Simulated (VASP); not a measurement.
# ScB2Ir3 (P6/mmm) in VASP: notebook

The runs below take ScB2Ir3 through single point, with LDA.

All numbers are computed with VASP 6.6.1; they aren't measurements. Logs are shortened: lines on timing, memory, paths and dates and some standing lists are left out, and cuts for length are marked.

## (1) The cell of the first run

It takes space group P6/mmm (No. 191, hexagonal). The conventional cell has a = 5.430 Å, b = 5.430 Å, c = 3.044 Å, α = 90.00°, β = 90.00°, γ = 120.00°. Sc (site symmetry 6/mmm) has 2 Sc at 3.04 Å and 12 Ir at 3.11 Å and 6 B at 3.13 Å within 4.0 Å. B (site symmetry -6m2) has 6 Ir at 2.18 Å within 2.9 Å. Within 2.9 Å of Ir (site symmetry mmm) lie 4 B at 2.18 Å and 4 Ir at 2.71 Å.

## (2) Single point, LDA

Contents of INCAR:

```
SYSTEM = ScB2Ir3
PREC = Accurate ; ENCUT = 500
EDIFF = 1E-6 ; ISMEAR = 1
SIGMA = 0.15 ; LREAL = .False.
LASPH = .True. ; NELM = 120
ALGO = Normal ; ISIF = 2
LWAVE = .False. ; LCHARG = .False.
GGA = CA ; NBANDS = 31
GGA_COMPAT = .False.
```

Contents of KPOINTS:

```
Automatic mesh
0
Gamma
  5 5 8
  0 0 0
```

Contents of POSCAR:

```
ScB2Ir3
1.0
    5.4296690000      0.0000000000      0.0000000000
   -2.7148340000      4.7022310000      0.0000000000
    0.0000000000      0.0000000000      3.0440060000
Sc B Ir
1 2 3
Direct
    0.0000000000      0.0000000000      0.5000000000
    0.3333333333      0.6666666667      0.5000000000
    0.6666666667      0.3333333333      0.5000000000
    0.0000000000      0.5000000000      0.0000000000
    0.5000000000      0.0000000000      0.0000000000
    0.5000000000      0.5000000000      0.0000000000
```

Potentials or basis: VASP PAW LDA potentials, release 64 (Sc_sv, B, Ir).

On the command line:

```sh
> cat potpaw_LDA.64/Sc_sv/POTCAR potpaw_LDA.64/B/POTCAR potpaw_LDA.64/Ir/POTCAR > POTCAR
> mpirun -np 1 vasp_std > vasp.out
```

OUTCAR:

```text
SYSTEM = ScB2Ir3
   PREC = Accurate
   ENCUT = 500
   EDIFF = 1E-6
   ISMEAR = 1
   LREAL = .False.
   LASPH = .True.
   NELM = 120
   ISIF = 2
   GGA = CA

 ion  position               nearest neighbor table
   1  0.000  0.000  0.500-   4 3.11   4 3.11   4 3.11   4 3.11   5 3.11   5 3.11   5 3.11   5 3.11
                             6 3.11   6 3.11   6 3.11   6 3.11
   2  0.333  0.667  0.500-   5 2.18   5 2.18   6 2.18   6 2.18   4 2.18   4 2.18
   3  0.667  0.333  0.500-   5 2.18   5 2.18   6 2.18   6 2.18   4 2.18   4 2.18
   4  0.000  0.500  0.000-   2 2.18   3 2.18   2 2.18   3 2.18   6 2.71   6 2.71   5 2.71   5 2.71
                             1 3.11   1 3.11   1 3.11   1 3.11
   5  0.500  0.000  0.000-   2 2.18   3 2.18   2 2.18   3 2.18   6 2.71   6 2.71   4 2.71   4 2.71
                             1 3.11   1 3.11   1 3.11   1 3.11
   6  0.500  0.500  0.000-   2 2.18   3 2.18   2 2.18   3 2.18   5 2.71   5 2.71   4 2.71   4 2.71
                             1 3.11   1 3.11   1 3.11   1 3.11

  LATTYP: Found a hexagonal cell.
 ALAT       =     5.4296690000
 C/A-ratio  =     0.5606245979

  Lattice vectors:

 A1 = (   5.4296690000,   0.0000000000,   0.0000000000)
 A2 = (  -2.7148340000,   4.7022310000,   0.0000000000)
 A3 = (   0.0000000000,   0.0000000000,   3.0440060000)

Analysis of symmetry for initial positions (statically):
=====================================================================
 Subroutine PRICEL returns:
 Original cell was already a primitive cell.

 Routine SETGRP: Setting up the symmetry group for a
 hexagonal supercell.

 Subroutine GETGRP returns: Found 24 space group operations
 (whereof 24 operations were pure point group operations)
 out of a pool of 24 trial point group operations.

The static configuration has the point symmetry D_6h.

Analysis of symmetry for dynamics (positions and initial velocities):
=====================================================================
 Subroutine PRICEL returns:
 Original cell was already a primitive cell.

 Routine SETGRP: Setting up the symmetry group for a
 hexagonal supercell.

 Subroutine GETGRP returns: Found 24 space group operations
 (whereof 24 operations were pure point group operations)
 out of a pool of 24 trial point group operations.

The dynamic configuration has the point symmetry D_6h.

 Subroutine INISYM returns: Found 24 space group operations
 (whereof 24 operations are pure point group operations),
 and found     1 'primitive' translations

----------------------------------------------------------------------------------------

                                     Primitive cell

  volume of cell :      77.7182

  direct lattice vectors                    reciprocal lattice vectors
     5.429669000  0.000000000  0.000000000     0.184173289  0.106332485  0.000000000
    -2.714834000  4.702231000  0.000000000     0.000000000  0.212665009  0.000000000
     0.000000000  0.000000000  3.044006000     0.000000000  0.000000000  0.328514464

  length of vectors
     5.429669000  5.429668500  3.044006000     0.212664990  0.212665009  0.328514464

  position of ions in fractional coordinates (direct lattice)
     0.000000000  0.000000000  0.500000000
     0.333333333  0.666666667  0.500000000
     0.666666667  0.333333333  0.500000000
     0.000000000  0.500000000  0.000000000
     0.500000000  0.000000000  0.000000000
     0.500000000  0.500000000  0.000000000

  ion indices of the primitive-cell ions
   primitive index   ion index
                 1           1
                 2           2
                 3           3
                 4           4
                 5           5
                 6           6

----------------------------------------------------------------------------------------

 KPOINTS: Automatic mesh

Automatic generation of k-mesh.
 Grid dimensions read from file:
 generate k-points for:    5    5    8

 Generating k-lattice:

  Cartesian coordinates                     Fractional coordinates (reciprocal lattice)
     0.036834658  0.021266497  0.000000000     0.200000000  0.000000000  0.000000000
     0.000000000  0.042533002  0.000000000     0.000000000  0.200000000  0.000000000
     0.000000000  0.000000000  0.041064308     0.000000000  0.000000000  0.125000000

  Length of vectors
     0.042532998  0.042533002  0.041064308

  Shift w.r.t. Gamma in fractional coordinates (k-lattice)
     0.000000000  0.000000000  0.000000000

 Subroutine IBZKPT returns following result:
 ===========================================

 Found     25 irreducible k-points:

 Following reciprocal coordinates:
            Coordinates               Weight
  0.000000  0.000000  0.000000      1.000000
  0.200000  0.000000  0.000000      6.000000
  0.400000  0.000000  0.000000      6.000000
  0.200000  0.200000  0.000000      6.000000
  0.400000  0.200000  0.000000      6.000000
  0.000000  0.000000  0.125000      2.000000
[... 16 lines left out ...]
  0.400000  0.000000  0.500000      6.000000
  0.200000  0.200000  0.500000      6.000000
   k-points           NKPTS =     25   k-points in BZ     NKDIM =     25   number of bands    NBANDS=     31
   number of dos      NEDOS =    301   number of ions     NIONS =      6
   total plane-waves  NPLWV =  38400
   dimension x,y,z NGX =    40 NGY =   40 NGZ =   24
   dimension x,y,z NGXF=    80 NGYF=   80 NGZF=   48
   ions per type =               1   2   3
   NGX,Y,Z   is equivalent  to a cutoff of  12.25, 12.25, 13.11 a.u.
   NGXF,Y,Z  is equivalent  to a cutoff of  24.49, 24.49, 26.21 a.u.
 SYSTEM =  ScB2Ir3
   PREC   = accura    normal or accurate (medium, high low for compatibility)
   ISTART =      0    job   : 0-new  1-cont  2-samecut
   ICHARG =      2    charge: 1-file 2-atom 10-const
   ISPIN  =      1    spin polarized calculation?
   LNONCOLLINEAR =      F non collinear calculations
   LSORBIT =      F    spin-orbit coupling
   LASPH  =      T    aspherical Exc in radial PAW
   ENCUT  =  500.0 eV  36.75 Ry    6.06 a.u.   9.90  9.90  5.55*2*pi/ulx,y,z
   NELM   =    120;   NELMIN=  2; NELMDL= -5     # of ELM steps
   EDIFF  = 0.1E-05   stopping-criterion for ELM
   LREAL  =      F    real-space projection
   EDIFFG = 0.1E-04   stopping-criterion for IOM
   NSW    =      0    number of steps for IOM
   IBRION =     -1    ionic relax: 0-MD 1-quasi-New 2-CG
   NFREE  =      0    steps in history (QN), initial steepest desc. (CG)
   ISIF   =      2    stress and relaxation
   ISYM   =      2    0-nonsym 1-usesym 2-fastsym
   POTIM  = 0.5000    time-step for ionic-motion
   TEBEG  =    0.0;   TEEND  =   0.0 temperature during run
   PSTRESS=    0.0 pullay stress
   NELECT =      44.0000    total number of electrons
   NUPDOWN=      -1.0000    fix difference up-down
   EMIN   =  10.00;   EMAX   =-10.00  energy-range for DOS
   EFERMI =   0.00;   METHOD = LEGACY
   ISMEAR =     1;   SIGMA  =   0.15  broadening in eV -4-tet -1-fermi 0-gaus
   EFERMI_NEDOS =   21; number of points for ismear=-14 and -15
   IALGO  =     38    algorithm
   IMIX   =      4    mixing-type and parameters
     AMIX     =   0.40;   BMIX     =  1.00
     AMIX_MAG =   1.60;   BMIX_MAG =  1.00
  volume/ion in A,a.u.               =      12.95        87.41
  Fermi-wavevector in a.u.,A,eV,Ry     =   1.354310  2.559275 24.955205  1.834156
  Thomas-Fermi vector in A             =   2.481492
   LORBIT       =      0    0 simple, 1 ext, 2 COOP (PROOUT), +10 PAW based schemes
   GGA     = CA    functional components
   LHFCALC =     F    Hartree Fock is set to
   AEXX    =    0.0000 exact exchange contribution
   IVDW    =     0    specifies the selected vdW correction
   LEPSILON=     F    determine dielectric tensor
   LRPA    =     F    only Hartree local field effects (RPA)
 non-spin polarized calculation
 Methfessel and Paxton  Order N= 1 SIGMA  =   0.15
  energy-cutoff  :      500.00
  volume of cell :       77.72
 maximum number of plane-waves:      1995
 NGX is ok and might be reduce to    40

 number of electron      43.9999999 magnetization

 Free energy of the ion-electron system (eV)
  ---------------------------------------------------
  ext. energy  EPLUGINS =         0.00000000
  ---------------------------------------------------
  free energy    TOTEN  =       -56.19583844 eV

  energy without entropy =      -56.19055269  energy(sigma->0) =      -56.19407653

 E-fermi :   8.1061     XC(G=0): -12.8381

 val. band max:        8.0826311272   @ k =   0.4000   0.0000   0.0000
 cond. band min:       8.1150314843   @ k =   0.2000   0.2000   0.5000
 fundamental gap:      0.0324003571
 Fermi energy:         8.1060664286

 k-point     1 :       0.0000    0.0000    0.0000
  band No.  band energies     occupation
      1     -41.3244      2.00000
      2     -20.2509      2.00000
      3     -20.2509      2.00000
      4     -20.1060      2.00000
      5      -4.3276      2.00000
      6       0.4094      2.00000
[... 23 lines left out ...]
     30      12.3433      0.00000
     31      12.3434      0.00000

 k-point     2 :       0.2000    0.0000    0.0000
  band No.  band energies     occupation
      1     -41.3243      2.00000
      2     -20.2535      2.00000
      3     -20.2518      2.00000
      4     -20.1062      2.00000
      5      -4.0408      2.00000
      6      -0.4316      2.00000
[... 23 lines left out ...]
     30      11.5679      0.00000
     31      11.7976      0.00000

 k-point     3 :       0.4000    0.0000    0.0000
  band No.  band energies     occupation
      1     -41.3241      2.00000
      2     -20.2577      2.00000
      3     -20.2532      2.00000
      4     -20.1065      2.00000
      5      -3.3384      2.00000
      6      -1.5651      2.00000
[... 23 lines left out ...]
     30      11.4029      0.00000
     31      12.2955      0.00000

 k-point     4 :       0.2000    0.2000    0.0000
  band No.  band energies     occupation
      1     -41.3241      2.00000
      2     -20.2563      2.00000
      3     -20.2535      2.00000
      4     -20.1064      2.00000
      5      -3.5201      2.00000
      6      -1.2953      2.00000
[... 23 lines left out ...]
     30      11.3326      0.00000
     31      11.9147      0.00000

 k-point     5 :       0.4000    0.2000    0.0000
  band No.  band energies     occupation
      1     -41.3240      2.00000
      2     -20.2577      2.00000
      3     -20.2550      2.00000
      4     -20.1066      2.00000
      5      -2.8884      2.00000
      6      -2.0767      2.00000
[... 23 lines left out ...]
     30      11.1804      0.00000
     31      12.5221      0.00000
[... 542 lines left out ...]
     30      14.2634      0.00000
     31      15.0236      0.00000

 k-point    22 :       0.2000    0.0000    0.5000
  band No.  band energies     occupation
      1     -41.2769      2.00000
      2     -20.5089      2.00000
      3     -20.2074      2.00000
      4     -20.2068      2.00000
      5      -1.8574      2.00000
      6      -1.4121      2.00000
[... 23 lines left out ...]
     30      13.4049      0.00000
     31      14.3533      0.00000

 k-point    23 :       0.4000    0.0000    0.5000
  band No.  band energies     occupation
      1     -41.2769      2.00000
      2     -20.5069      2.00000
      3     -20.2068      2.00000
      4     -20.2054      2.00000
      5      -1.4923      2.00000
      6      -0.5710      2.00000
[... 23 lines left out ...]
     30      11.7236      0.00000
     31      14.1699      0.00000

 k-point    24 :       0.2000    0.2000    0.5000
  band No.  band energies     occupation
      1     -41.2769      2.00000
      2     -20.5073      2.00000
      3     -20.2067      2.00000
      4     -20.2058      2.00000
      5      -1.5808      2.00000
      6      -0.7684      2.00000
[... 23 lines left out ...]
     30      12.0133      0.00000
     31      14.9611      0.00000

 [... further k-points ...]

------------------------ aborting loop because EDIFF is reached ----------------------------------------

  FORCE on cell =-STRESS in cart. coord.  units (eV):
  Direction    XX          YY          ZZ          XY          YZ          ZX
  --------------------------------------------------------------------------------------
  -------------------------------------------------------------------------------------
  Total       -3.7117925     -3.7117920     -3.9469253     -0.0000004      0.0000000      0.0000000
  in kB      -76.5193811    -76.5193717    -81.3666928     -0.0000081      0.0000000      0.0000000
  external PRESSURE =     -78.1351485 kB  Pullay stress =       0.0000000 kB

 VOLUME and BASIS-vectors are now :
 -----------------------------------------------------------------------------
  energy-cutoff  :      500.00
  volume of cell :       77.72
      direct lattice vectors                 reciprocal lattice vectors
     5.429669000  0.000000000  0.000000000     0.184173289  0.106332485  0.000000000
    -2.714834000  4.702231000  0.000000000     0.000000000  0.212665009  0.000000000
     0.000000000  0.000000000  3.044006000     0.000000000  0.000000000  0.328514464

 POSITION                                       TOTAL-FORCE (eV/Angst)
 -----------------------------------------------------------------------------------
      0.00000      0.00000      1.52200        -0.000000      0.000000      0.000000
      0.00000      3.13482      1.52200        -0.000000     -0.000000      0.000000
      2.71483      1.56741      1.52200         0.000000      0.000000     -0.000000
     -1.35742      2.35112      0.00000        -0.000000      0.000000      0.000000
      2.71483      0.00000      0.00000        -0.000000      0.000000      0.000000
      1.35742      2.35112      0.00000        -0.000000      0.000000      0.000000
 -----------------------------------------------------------------------------------
    total drift:                               -0.000000      0.000000     -0.000000

  FREE ENERGIE OF THE ION-ELECTRON SYSTEM (eV)
  ---------------------------------------------------
  free  energy   TOTEN  =       -56.1958384408 eV

  energy  without entropy=      -56.1905526945  energy(sigma->0) =      -56.19407653
```

It took 1.8 min on 1 thread of Intel Xeon 8259CL, shared host; peak memory 0.2 GiB.

What came out:

* Free energy: -56.1958 eV
* Pressure: -7.8 GPa
* Band gap on the k mesh: zero (bands 22 and 23 overlap by 0.70 eV)

Stress tensor (GPa, compression positive):
```
-7.65  0.00  0.00
 0.00 -7.65  0.00
 0.00  0.00 -8.14
```

Levels at points of the mesh, in eV from the Fermi level:
```csv
k point,band 20,band 21,band 22,band 23,band 24,band 25
"(0.00, 0.00, 0.00)",-1.03,-1.03,-0.56,0.30,0.61,1.30
"(0.00, 0.00, 0.50)",-1.17,-0.71,-0.71,-0.54,0.27,0.27
```

Caveat: the cell stands under tension; spin-orbit coupling is left out, which moves the levels of the heavy elements.

## (3) Single point, LDA

Contents of INCAR:

```
SYSTEM = ScB2Ir3
PREC = Accurate ; ENCUT = 500
EDIFF = 1E-6 ; ISMEAR = 1
SIGMA = 0.15 ; LREAL = .FALSE.
LASPH = .TRUE. ; NELM = 120
ALGO = Normal ; ISIF = 2
LWAVE = .FALSE. ; LCHARG = .FALSE.
NBANDS = 31 ; GGA_COMPAT = .FALSE.
```

Contents of KPOINTS:

```
Automatic mesh
0
G
  5 5 8
  0 0 0
```

POSCAR is that of step 2.

Potentials or basis: VASP PAW LDA potentials, release 64 (Sc_sv, B, Ir).

On the command line:

```sh
> cat potpaw_LDA.64/Sc_sv/POTCAR potpaw_LDA.64/B/POTCAR potpaw_LDA.64/Ir/POTCAR > POTCAR
> mpirun -np 1 vasp_std > vasp.out
```

Run time: 1.7 min. Hardware: 1 thread of Intel Xeon 8259CL, shared host; peak memory 0.2 GiB.

Results (log left out):

```yaml
Free_energy: -56.1958 eV
Pressure: -7.8 GPa
Band_gap_on_the_k_mesh: zero (bands 22 and 23 overlap by 0.70 eV)
```

Stress tensor (GPa, compression positive):
```
-7.65  0.00  0.00
 0.00 -7.65  0.00
 0.00  0.00 -8.14
```

Levels at points of the mesh, in eV from the Fermi level:
```csv
k point,band 19,band 20,band 21,band 22,band 23,band 24,band 25,band 26
"(0.00, 0.00, 0.00)",-1.77,-1.03,-1.03,-0.56,0.30,0.61,1.30,2.17
"(0.00, 0.00, 0.50)",-1.17,-1.17,-0.71,-0.71,-0.54,0.27,0.27,1.36
```

Caveat: the cell stands under tension; spin-orbit coupling is left out, which moves the levels of the heavy elements.

The gap in the log of VASP goes by the Fermi energy; the results here count the filled bands.